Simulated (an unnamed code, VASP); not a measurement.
## One calculation of Ta, two programs

INCAR

```
SYSTEM = Ta
PREC = Accurate ; ENCUT = 520
EDIFF = 1E-6 ; ISMEAR = 0
SIGMA = 0.1 ; LREAL = Auto
LASPH = .True. ; NELM = 80
ALGO = Normal ; ISIF = 2
LWAVE = .False. ; LCHARG = .True.
LDIPOL = .True. ; IDIPOL = 3
DIPOL = 0.5 0.5 0.422 ; GGA = PE
IVDW = 12 ; LELF = .True.
LVHAR = .True. ; LVACPOTAV = .True.
NBANDS = 102
```

KPOINTS

```
Automatic mesh
0
Gamma
  3 3 1
  0 0 0
```

POSCAR

```
Ta
1.0
    6.5698933887      0.0000000000      0.0000000000
    0.0000000000      6.5698933887      0.0000000000
    0.0000000000      0.0000000000     24.7434200415
Ta
16
Direct
    0.2500000000      0.7500000000      0.3233182796
    0.2500000000      0.2500000000      0.3233182796
    0.7500000000      0.7500000000      0.3233182796
    0.7500000000      0.2500000000      0.3233182796
    0.5000000000      0.5000000000      0.3896984867
    0.5000000000      0.0000000000      0.3896984867
    0.0000000000      0.5000000000      0.3896984867
    0.0000000000      0.0000000000      0.3896984867
    0.7469692962      0.2469930583      0.4564269485
    0.7498376723      0.7535928508      0.4561908550
    0.2536061003      0.2500169905      0.4560816616
    0.2479467739      0.7478990863      0.4554279992
    0.0145677735      0.0107041115      0.5177405157
   -0.0047447941      0.4948611558      0.5162465206
    0.4784685328     -0.0206806044      0.5231980597
    0.5104921985      0.5137249360      0.5177042776
```

Input for the unnamed code:

```yaml
crystal:
  lattice:
    - [6.5698933887, 0.0, 0.0]
    - [0.0, 6.5698933887, 0.0]
    - [0.0, 0.0, 24.7434200415]
  atoms:
    - { symbol: Ta, position: [0.25, 0.75, 0.3233182796] }
    - { symbol: Ta, position: [0.25, 0.25, 0.3233182796] }
    - { symbol: Ta, position: [0.75, 0.75, 0.3233182796] }
    - { symbol: Ta, position: [0.75, 0.25, 0.3233182796] }
    - { symbol: Ta, position: [0.5, 0.5, 0.3896984867] }
    - { symbol: Ta, position: [0.5, 0.0, 0.3896984867] }
    - { symbol: Ta, position: [0.0, 0.5, 0.3896984867] }
    - { symbol: Ta, position: [0.0, 0.0, 0.3896984867] }
    - { symbol: Ta, position: [0.7469692962, 0.2469930583, 0.4564269485] }
    - { symbol: Ta, position: [0.7498376723, 0.7535928508, 0.456190855] }
    - { symbol: Ta, position: [0.2536061003, 0.2500169905, 0.4560816616] }
    - { symbol: Ta, position: [0.2479467739, 0.7478990863, 0.4554279992] }
    - { symbol: Ta, position: [0.0145677735, 0.0107041115, 0.5177405157] }
    - { symbol: Ta, position: [-0.0047447941, 0.4948611558, 0.5162465206] }
    - { symbol: Ta, position: [0.4784685328, -0.0206806044, 0.5231980597] }
    - { symbol: Ta, position: [0.5104921985, 0.513724936, 0.5177042776] }
basis:
  ecutwfc: 420
kpoints:
  mp_grid: { grid: [3, 3, 1] }
hamiltonian:
  xc: pbe
  dispersion: d3bj
scf:
  occupations: { method: gaussian, width: 0.1 }
output:
  forces: true
  eigenvalues: true
  write_density: true
  volumetric_format: npy
efield:
  axis: 3
  dipole_correction: true
  ramp_width: 0.04
```

Alike in both runs: task single point; functional PBE; dispersion D3(BJ); k mesh 3 × 3 × 1; occupations gaussian, width 0.1 eV; no spin polarisation.

|  | VASP | unnamed code |
| --- | --- | --- |
| version | VASP 6.6.1 | unnamed code |
| potentials or method | VASP PAW PBE potentials, release 64 (Ta_pv) | scalar-relativistic, plane waves, PAW |
| plane-wave cutoff (eV) | 520 | 420 |
| valence electrons in the cell | 176 | 208 |

```tsv
	VASP	unnamed code	unnamed code less VASP
gap on the k mesh at the Fermi level (eV)	none	none	-
rms of the force components (eV/Å)	0.294	0.292	-0.0024
work function, face that differs most (eV)	3.85	3.86	+0.001
```

Atom by atom the forces differ by 0.005 eV/Å (rms over components). A gap of «none» marks a metal or a gap that the smearing closes. VASP's potentials hold 176 valence electrons a cell and the unnamed code's 208, so a difference there can come from the potentials and not from the codes.

Neither program's run includes spin-orbit coupling.

Time and hardware:

|  | unnamed code | VASP |
| --- | --- | --- |
| wall time | 14 s | not given |
| run on | 4 threads | 1 core |
| processor | Intel Xeon Platinum 8488C (Sapphire Rapids) | Intel Xeon 6975P-C (Granite Rapids) |
| launch command | `dft run input.yaml --threads 4 --pin off --max-ram 10240MiB --backend cpu --events-out ev --progress --plain --runs-dir out` | `mpirun -np 1 vasp_std > vasp.out` |

Each time is that of a single run on a shared host, so it is rough. A run may also have computed things that aren't shown. The unnamed code was a development build. These times show the scale of the cost.
